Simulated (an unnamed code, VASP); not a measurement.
## GaN in VASP and in the unnamed code

```
CELL_PARAMETERS angstrom
3.15127 0.00000 0.00000
-1.57564 2.72908 0.00000
0.00000 0.00000 21.34000
ATOMIC_POSITIONS crystal
Ga 0.00000 0.00000 0.64142
N 0.33333 0.66667 0.64302
```

Alike in both runs: task single point; functional PBEsol; dispersion D3(BJ); k mesh 12 × 12 × 1; occupations gaussian, width 0.04 eV; no spin polarisation.

```csv
,VASP,unnamed code
version,VASP 6.6.1,unnamed code
potentials or method,"VASP PAW PBE potentials, release 64 (Ga_d, N), cutoff 520 eV","scalar-relativistic, plane waves, PAW"
valence electrons in the cell,18,18
```

The unnamed code gave:

- gap on the k mesh at the Fermi level (eV): 2.50
- least direct gap on the mesh (eV): 2.66
- rms of the force components (eV/Å): 0.069

Problem. Which values does VASP return?

Solution. gap on the k mesh at the Fermi level (eV): 2.50; least direct gap on the mesh (eV): 2.67; rms of the force components (eV/Å): 0.071.

VASP's potentials were made for PBE, not for PBEsol, and the unnamed code warns of the same on its side. Atom by atom the forces differ by 0.003 eV/Å (rms over components). The unnamed code's warnings: xc potential rough in thin density.

How long it took:

- unnamed code: 2.1 s of wall time on 2 threads of an Intel Xeon 6975P-C (Granite Rapids), started by `dft run input.yaml --threads 2 --pin off --max-ram 5120MiB --backend cpu --events-out ev --progress --plain --runs-dir out`.

Each run was timed once on a shared host, so it is rough. A time includes anything else that the run computed. The unnamed code was a development build.
